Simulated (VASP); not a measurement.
# PbS2 (R-3m) in VASP: further runs

The runs below take PbS2 through single point, with PBE.

Program: VASP 6.6.1. These are calculated values, not measurements. Logs are shortened: lines on timing, memory, paths and dates and some standing lists are left out, and cuts for length are marked.

### 1 The cell of the first run

It takes space group R-3m (No. 166, trigonal). The conventional cell has a = 3.820 Å, b = 3.820 Å, c = 17.692 Å, α = 90.00°, β = 90.00°, γ = 120.00°. Within 3.5 Å of Pb (site symmetry -3m) lie 6 S at 2.68 Å. Within 3.9 Å of S (site symmetry 3m) lie 3 Pb at 2.68 Å and 12 S at 3.60 to 3.82 Å.

### 2 Single point, PBE

Input file INCAR:

```
SYSTEM = PbS2
PREC = Accurate ; ENCUT = 500
EDIFF = 1E-6 ; ISMEAR = -1
SIGMA = 0.05 ; LREAL = .False.
LASPH = .True. ; NELM = 120
ALGO = Normal ; ISIF = 2
LWAVE = .False. ; LCHARG = .False.
GGA = PE ; NBANDS = 20
GGA_COMPAT = .False.
```

Input file KPOINTS:

```
Automatic mesh
0
Gamma
  6 6 6
  0 0 0
```

Input file POSCAR:

```
PbS2
1.0
    1.9098773987      1.1026682303      5.8973836042
   -1.9098773987      1.1026682303      5.8973836042
    0.0000000000     -2.2053364605      5.8973836042
Pb S
1 2
Direct
    0.0000000000      0.0000000000      0.0000000000
    0.2472450479      0.2472450479      0.2472450479
    0.7527549521      0.7527549521      0.7527549521
```

Potentials or basis: VASP PAW PBE potentials, release 64 (Pb_d, S).

The run is started by

```
> cat potpaw_PBE.64/Pb_d/POTCAR potpaw_PBE.64/S/POTCAR > POTCAR
> mpirun -np 1 vasp_std > vasp.out
```

OUTCAR:

```text
SYSTEM = PbS2
   PREC = Accurate
   ENCUT = 500
   EDIFF = 1E-6
   ISMEAR = -1
   LREAL = .False.
   LASPH = .True.
   NELM = 120
   ISIF = 2
   GGA = PE

 ion  position               nearest neighbor table
   1  0.000  0.000  0.000-   3 2.68   2 2.68   3 2.68   3 2.68   2 2.68   2 2.68
   2  0.247  0.247  0.247-   1 2.68   1 2.68   1 2.68
   3  0.753  0.753  0.753-   1 2.68   1 2.68   1 2.68

  LATTYP: Found a trigonal (rhomboedric) cell.
 ALAT       =     6.2962403289
 COS(alpha) =     0.8159743413

  Lattice vectors:

 A1 = (   1.9098773987,   1.1026682303,   5.8973836042)
 A2 = (  -1.9098773987,   1.1026682303,   5.8973836042)
 A3 = (   0.0000000000,  -2.2053364605,   5.8973836042)

Analysis of symmetry for initial positions (statically):
=====================================================================
 Subroutine PRICEL returns:
 Original cell was already a primitive cell.

 Routine SETGRP: Setting up the symmetry group for a
 trigonal (rhombohedral) supercell.

 Subroutine GETGRP returns: Found 12 space group operations
 (whereof 12 operations were pure point group operations)
 out of a pool of 12 trial point group operations.

The static configuration has the point symmetry D_3d.

Analysis of symmetry for dynamics (positions and initial velocities):
=====================================================================
 Subroutine PRICEL returns:
 Original cell was already a primitive cell.

 Routine SETGRP: Setting up the symmetry group for a
 trigonal (rhombohedral) supercell.

 Subroutine GETGRP returns: Found 12 space group operations
 (whereof 12 operations were pure point group operations)
 out of a pool of 12 trial point group operations.

The dynamic configuration has the point symmetry D_3d.

 Subroutine INISYM returns: Found 12 space group operations
 (whereof 12 operations are pure point group operations),
 and found     1 'primitive' translations

----------------------------------------------------------------------------------------

                                     Primitive cell

  volume of cell :      74.5180

  direct lattice vectors                    reciprocal lattice vectors
     1.909877399  1.102668230  5.897383604     0.261796909  0.151148516  0.056522240
    -1.909877399  1.102668230  5.897383604    -0.261796909  0.151148516  0.056522240
     0.000000000 -2.205336460  5.897383604     0.000000000 -0.302297032  0.056522240

  length of vectors
[... 82 lines left out ...]
   ENCUT  =  500.0 eV  36.75 Ry    6.06 a.u.  11.48 11.48 11.48*2*pi/ulx,y,z
   NELM   =    120;   NELMIN=  2; NELMDL= -5     # of ELM steps
   EDIFF  = 0.1E-05   stopping-criterion for ELM
   LREAL  =      F    real-space projection
   EDIFFG = 0.1E-04   stopping-criterion for IOM
   NSW    =      0    number of steps for IOM
   IBRION =     -1    ionic relax: 0-MD 1-quasi-New 2-CG
   NFREE  =      0    steps in history (QN), initial steepest desc. (CG)
   ISIF   =      2    stress and relaxation
   ISYM   =      2    0-nonsym 1-usesym 2-fastsym
   POTIM  = 0.5000    time-step for ionic-motion
   TEBEG  =    0.0;   TEEND  =   0.0 temperature during run
   PSTRESS=    0.0 pullay stress
   NELECT =      26.0000    total number of electrons
   NUPDOWN=      -1.0000    fix difference up-down
   EMIN   =  10.00;   EMAX   =-10.00  energy-range for DOS
   EFERMI =   0.00;   METHOD = LEGACY
   ISMEAR =    -1;   SIGMA  =   0.05  broadening in eV -4-tet -1-fermi 0-gaus
   EFERMI_NEDOS =   21; number of points for ismear=-14 and -15
   IALGO  =     38    algorithm
   IMIX   =      4    mixing-type and parameters
     AMIX     =   0.40;   BMIX     =  1.00
     AMIX_MAG =   1.60;   BMIX_MAG =  1.00
  volume/ion in A,a.u.               =      24.84       167.62
  Fermi-wavevector in a.u.,A,eV,Ry     =   1.152512  2.177933 18.072413  1.328285
  Thomas-Fermi vector in A             =   2.289163
   LORBIT       =      0    0 simple, 1 ext, 2 COOP (PROOUT), +10 PAW based schemes
   GGA     = PE    functional components
   LHFCALC =     F    Hartree Fock is set to
   AEXX    =    0.0000 exact exchange contribution
   IVDW    =     0    specifies the selected vdW correction
   LEPSILON=     F    determine dielectric tensor
   LRPA    =     F    only Hartree local field effects (RPA)
 non-spin polarized calculation
  energy-cutoff  :      500.00
  volume of cell :       74.52
 maximum number of plane-waves:      1906
 NGX is ok and might be reduce to    48
   NGX = 23   NGY = 23   NGZ = 23

 number of electron      25.9999998 magnetization

 Free energy of the ion-electron system (eV)
  ---------------------------------------------------
  ext. energy  EPLUGINS =         0.00000000
  ---------------------------------------------------
  free energy    TOTEN  =       -11.61126792 eV

  energy without entropy =      -11.60754750  energy(sigma->0) =      -11.60940771

 E-fermi :   4.1579     XC(G=0):  -9.3766

 val. band max:        4.0715912195   @ k =  -0.1667   0.1667   0.0000
 cond. band min:       4.1726758567   @ k =   0.5000   0.5000   0.0000
 fundamental gap:      0.1010846372
 Fermi energy:         4.1579196789

 k-point     1 :       0.0000    0.0000    0.0000
  band No.  band energies     occupation
      1     -12.3259      2.00000
      2     -12.3259      2.00000
      3     -12.2707      2.00000
      4     -12.2071      2.00000
      5     -12.2071      2.00000
      6      -9.5398      2.00000
[... 541 lines left out ...]
     19      13.1369      0.00000
     20      14.8598      0.00000

 [... further k-points ...]

------------------------ aborting loop because EDIFF is reached ----------------------------------------

  FORCE on cell =-STRESS in cart. coord.  units (eV):
  Direction    XX          YY          ZZ          XY          YZ          ZX
  --------------------------------------------------------------------------------------
  -------------------------------------------------------------------------------------
  Total        1.3274859      1.3274859      1.2038699      0.0000000      0.0000000      0.0000000
  in kB       28.5416789     28.5416789     25.8838670      0.0000000      0.0000000      0.0000000
  external PRESSURE =      27.6557416 kB  Pullay stress =       0.0000000 kB

 VOLUME and BASIS-vectors are now :
 -----------------------------------------------------------------------------
  energy-cutoff  :      500.00
  volume of cell :       74.52
      direct lattice vectors                 reciprocal lattice vectors
     1.909877399  1.102668230  5.897383604     0.261796909  0.151148516  0.056522240
    -1.909877399  1.102668230  5.897383604    -0.261796909  0.151148516  0.056522240
     0.000000000 -2.205336460  5.897383604     0.000000000 -0.302297032  0.056522240

 POSITION                                       TOTAL-FORCE (eV/Angst)
 -----------------------------------------------------------------------------------
      0.00000      0.00000      0.00000         0.000000     -0.000000      0.000000
      0.00000      0.00000      4.37430         0.000000     -0.000000     -0.197510
      0.00000      0.00000     13.31785         0.000000      0.000000      0.197510
 -----------------------------------------------------------------------------------
    total drift:                               -0.000000     -0.000000     -0.000000

  FREE ENERGIE OF THE ION-ELECTRON SYSTEM (eV)
  ---------------------------------------------------
  free  energy   TOTEN  =       -11.6112679193 eV

  energy  without entropy=      -11.6075475027  energy(sigma->0) =      -11.60940771
```

OSZICAR:

```text
N       E                     dE             d eps       ncg     rms          rms(c)
DAV:   1     0.225039474053E+03    0.22504E+03   -0.11786E+04  1280   0.126E+03
DAV:   2     0.983038909649E+01   -0.21521E+03   -0.20737E+03  1356   0.333E+02
DAV:   3    -0.113438333301E+02   -0.21174E+02   -0.20686E+02  1664   0.111E+02
DAV:   4    -0.120676397167E+02   -0.72381E+00   -0.72219E+00  1520   0.214E+01
DAV:   5    -0.120958682521E+02   -0.28229E-01   -0.28225E-01  1960   0.449E+00    0.709E+00
DAV:   6    -0.116250997437E+02    0.47077E+00   -0.10472E+00  2040   0.130E+01    0.502E+00
DAV:   7    -0.116096900340E+02    0.15410E-01   -0.24185E-01  1676   0.329E+00    0.196E+00
DAV:   8    -0.116107429890E+02   -0.10530E-02   -0.23603E-02  1752   0.168E+00    0.520E-01
DAV:   9    -0.116112435437E+02   -0.50055E-03   -0.25371E-03  1576   0.404E-01    0.147E-01
DAV:  10    -0.116112077440E+02    0.35800E-04   -0.32285E-04  1756   0.138E-01    0.674E-02
DAV:  11    -0.116112694600E+02   -0.61716E-04   -0.10560E-04  1528   0.717E-02    0.494E-02
DAV:  12    -0.116112656297E+02    0.38302E-05   -0.81851E-06  1596   0.353E-02    0.160E-02
DAV:  13    -0.116112679206E+02   -0.22908E-05   -0.53661E-06  1460   0.127E-02    0.299E-03
DAV:  14    -0.116112679193E+02    0.12787E-08   -0.15156E-07  1008   0.384E-03
   1 F= -.11611268E+02 E0= -.11609408E+02  d E =-.372042E-02
```

Wall time 3 min (1 thread of Intel Xeon (Emerald Rapids), shared host); peak memory 0.33 GiB.

What came out:

```yaml
Free_energy: -11.6113 eV
Pressure: 2.8 GPa
Largest_force: 0.198 eV/Å
Band_gap_on_the_k_mesh: 0.10 eV (least direct gap 0.28 eV)
```

Forces on the atoms (eV/Å):
```
Pb   0.000  0.000  0.000
S    0.000  0.000 -0.198
S    0.000  0.000  0.198
```

Stress tensor (GPa, compression positive):
```
2.85 0.00 0.00
0.00 2.85 0.00
0.00 0.00 2.59
```

Levels at points of the mesh, in eV from the valence-band top:
```
           k point  band 9  band 10  band 11  band 12  band 13  band 14  band 15  band 16  band 17  band 18
(0.00, 0.00, 0.00)   -0.82    -0.82    -0.46    -0.46    -0.16     0.35     3.26     5.01     5.01     9.04
(0.50, 0.00, 0.00)   -4.01    -2.47    -2.26    -1.34    -0.73     0.94     4.41     6.44     6.53     7.35
(0.50, 0.50, 0.00)   -4.42    -2.49    -1.88    -0.28    -0.18     0.10     3.94     5.74     5.99     6.38
(0.50, 0.50, 0.50)   -1.93    -1.01    -1.01    -0.27    -0.27     1.85     3.46     5.20     5.20     8.23
```

Caveat: spin-orbit coupling is left out, which moves the levels of the heavy elements. A k mesh can miss the band edges.

### 3 Single point, PBE

Input file INCAR:

```
  PREC = Accurate
  ENCUT = 500
  EDIFF = 1E-6
  ISMEAR = 1
  SIGMA = 0.2
  LREAL = False
  LASPH = True
  NELM = 120
  ALGO = Normal
  ISIF = 2
  LWAVE = False
  LCHARG = False
  GGA = PE
  NBANDS = 20
  GGA_COMPAT = False
```

Input file KPOINTS:

```
Automatic mesh
0
Gamma
  6 6 6
```

POSCAR is that of step 2.

Potentials or basis: VASP PAW PBE potentials, release 64 (Pb_d, S).

The run is started by

```
> cat potpaw_PBE.64/Pb_d/POTCAR potpaw_PBE.64/S/POTCAR > POTCAR
> mpirun -np 1 vasp_std > vasp.out
```

Wall time 68 s (1 thread of Intel Xeon 8481C, shared host); peak memory 0.33 GiB.

The run converged. Its results:

```yaml
Free_energy: -11.6074 eV
Pressure: 2.7 GPa
Largest_force: 0.185 eV/Å
Band_gap_on_the_k_mesh: 0.10 eV (least direct gap 0.28 eV)
```

Forces in eV/Å, atoms in the order of the input:
```
Pb   0.000  0.000  0.000
S    0.000  0.000 -0.185
S    0.000  0.000  0.185
```

Stress tensor (GPa, compression positive):
```
2.87 0.00 0.00
0.00 2.87 0.00
0.00 0.00 2.45
```

Levels at points of the mesh, in eV from the valence-band top:
| k point | band 9 | band 10 | band 11 | band 12 | band 13 | band 14 | band 15 | band 16 | band 17 | band 18 |
| --- | --- | --- | --- | --- | --- | --- | --- | --- | --- | --- |
| (0.00, 0.00, 0.00) | -0.82 | -0.82 | -0.46 | -0.46 | -0.16 | 0.35 | 3.26 | 5.01 | 5.01 | 9.04 |
| (0.50, 0.00, 0.00) | -4.01 | -2.48 | -2.26 | -1.34 | -0.73 | 0.94 | 4.41 | 6.44 | 6.52 | 7.35 |
| (0.50, 0.50, 0.00) | -4.42 | -2.48 | -1.88 | -0.28 | -0.18 | 0.10 | 3.94 | 5.73 | 5.99 | 6.38 |
| (0.50, 0.50, 0.50) | -1.93 | -1.01 | -1.01 | -0.26 | -0.26 | 1.85 | 3.46 | 5.20 | 5.20 | 8.23 |

Caveat: spin-orbit coupling is left out, which moves the levels of the heavy elements.

### 4 Single point, PBE

Input file INCAR:

```
PREC = Accurate
ENCUT = 500
EDIFF = 1E-6
ISMEAR = -1
SIGMA = 0.02
LREAL = False
LASPH = True
NELM = 120
ALGO = Normal
ISIF = 2
LWAVE = False
LCHARG = False
GGA = PE
NBANDS = 20
GGA_COMPAT = False
```

Input file KPOINTS:

```
Automatic mesh
0
Gamma
  2 2 2
```

POSCAR is that of step 3.

The run is started by

```
> cat potpaw_PBE.64/Pb_d/POTCAR potpaw_PBE.64/S/POTCAR > POTCAR
> mpirun -np 1 vasp_std > vasp.out
```

It took 29 s on 1 thread of Intel Xeon 8481C, shared host; peak memory 0.31 GiB.

Results (log left out):

- Free energy: -10.2186 eV
- Pressure: 7.4 GPa
- Largest force: 0.360 eV/Å
- Band gap on the k mesh: 0.29 eV (least direct gap 0.33 eV)

Forces on the atoms (eV/Å):
```
Pb   0.000  0.000  0.000
S    0.000  0.000 -0.360
S    0.000  0.000  0.360
```

Stress tensor (GPa, compression positive):
```
12.03  0.00  0.00
 0.00 12.03  0.00
 0.00  0.00 -1.72
```

Levels at points of the mesh, in eV from the valence-band top:
| k point | band 10 | band 11 | band 12 | band 13 | band 14 | band 15 | band 16 | band 17 |
| --- | --- | --- | --- | --- | --- | --- | --- | --- |
| (0.00, 0.00, 0.00) | -0.61 | -0.25 | -0.25 | 0.00 | 0.49 | 3.40 | 5.13 | 5.13 |
| (0.50, 0.00, 0.00) | -2.34 | -2.09 | -1.20 | -0.52 | 1.12 | 4.55 | 6.57 | 6.66 |
| (0.50, 0.50, 0.00) | -2.31 | -1.72 | -0.07 | -0.04 | 0.29 | 4.08 | 5.85 | 6.13 |
| (0.50, 0.50, 0.50) | -0.81 | -0.81 | -0.05 | -0.05 | 2.00 | 3.60 | 5.32 | 5.32 |

Caveat: the k points lie up to 0.97 Å⁻¹ apart, too coarse for converged energies, forces and pressures; spin-orbit coupling is left out, which moves the levels of the heavy elements.

### 5 Single point, PBE, collinear spin, zero start

Input file INCAR:

```
ALGO = Normal ; EDIFF = 1E-6
ENCUT = 500 ; GGA = PE
GGA_COMPAT = False ; ISIF = 2
ISMEAR = -1 ; ISPIN = 2
LASPH = True ; LCHARG = False
LORBIT = 11 ; LREAL = False
LWAVE = False ; MAGMOM = 0 0 0
NBANDS = 24 ; NELM = 200
PREC = Accurate ; SIGMA = 0.02
```

Input file KPOINTS:

```
k-points
0
Gamma
  6 6 6
```

POSCAR is that of step 4.

The run is started by

```
> cat potpaw_PBE.64/Pb_d/POTCAR potpaw_PBE.64/S/POTCAR > POTCAR
> mpirun -np 1 vasp_std > vasp.out
```

It used 230 s of CPU time on 1 thread of Intel Xeon 8481C (shared host).

Results (log left out):

```yaml
Free_energy: -11.6098 eV
Pressure: 2.7 GPa
Largest_force: 0.182 eV/Å
Band_gap_on_the_k_mesh: 0.10 eV (least direct gap 0.28 eV)
Net_moment: 0.00 μB per cell
Valence_electrons_inside_the_program's_atomic_spheres: Pb 11.89; S 3.67
```

Forces in eV/Å, atoms in the order of the input:
```
Pb   0.000  0.000  0.000
S    0.000  0.000 -0.182
S    0.000  0.000  0.182
```

Stress tensor (GPa, compression positive):
```
2.85 0.00 0.00
0.00 2.85 0.00
0.00 0.00 2.54
```

Levels at points of the mesh, in eV from the valence-band top:
Spin up:
| k point | band 10 | band 11 | band 12 | band 13 | band 14 | band 15 | band 16 | band 17 |
| --- | --- | --- | --- | --- | --- | --- | --- | --- |
| (0.00, 0.00, 0.00) | -0.82 | -0.46 | -0.46 | -0.16 | 0.35 | 3.26 | 5.01 | 5.01 |
| (0.50, 0.00, 0.00) | -2.47 | -2.26 | -1.34 | -0.73 | 0.93 | 4.40 | 6.44 | 6.52 |
| (0.50, 0.50, 0.00) | -2.49 | -1.88 | -0.29 | -0.18 | 0.10 | 3.94 | 5.73 | 5.99 |
| (0.50, 0.50, 0.50) | -1.01 | -1.01 | -0.27 | -0.27 | 1.85 | 3.46 | 5.20 | 5.20 |
Spin down:
| k point | band 11 | band 12 | band 13 | band 14 | band 15 | band 16 |
| --- | --- | --- | --- | --- | --- | --- |
| (0.00, 0.00, 0.00) | -0.46 | -0.46 | -0.16 | 0.35 | 3.26 | 5.01 |
| (0.50, 0.00, 0.00) | -2.26 | -1.34 | -0.73 | 0.93 | 4.40 | 6.44 |
| (0.50, 0.50, 0.00) | -1.88 | -0.29 | -0.18 | 0.10 | 3.94 | 5.73 |
| (0.50, 0.50, 0.50) | -1.01 | -0.27 | -0.27 | 1.85 | 3.46 | 5.20 |

Caveat: spin-orbit coupling is left out, which moves the levels of the heavy elements. A k mesh can miss the band edges.

### 6 Summary

| spin | k mesh | smearing | gap on the mesh (eV) | pressure (GPa) | largest force (eV/Å) |
| --- | --- | --- | --- | --- | --- |
| off | 6 × 6 × 6 | fermi-dirac 0.05 eV | 0.10 | 2.8 | 0.20 |
| off | 6 × 6 × 6 | methfessel-paxton 0.2 eV | 0.10 | 2.7 | 0.19 |
| off | 2 × 2 × 2 | fermi-dirac 0.02 eV | 0.29 | 7.4 | 0.36 |
| collinear, zero start | 6 × 6 × 6 | fermi-dirac 0.02 eV | 0.10 | 2.7 | 0.18 |

Alike in all rows: task single point; level PBE; potentials or basis VASP PAW PBE potentials, release 64 (Pb_d, S); cell as given; cutoff (eV) 500.

Caveats: some runs use coarse meshes; spin-orbit coupling is left out, which moves the levels of the heavy elements.

Total energies depend on the potentials used, so only differences within one code and one set of settings carry meaning.
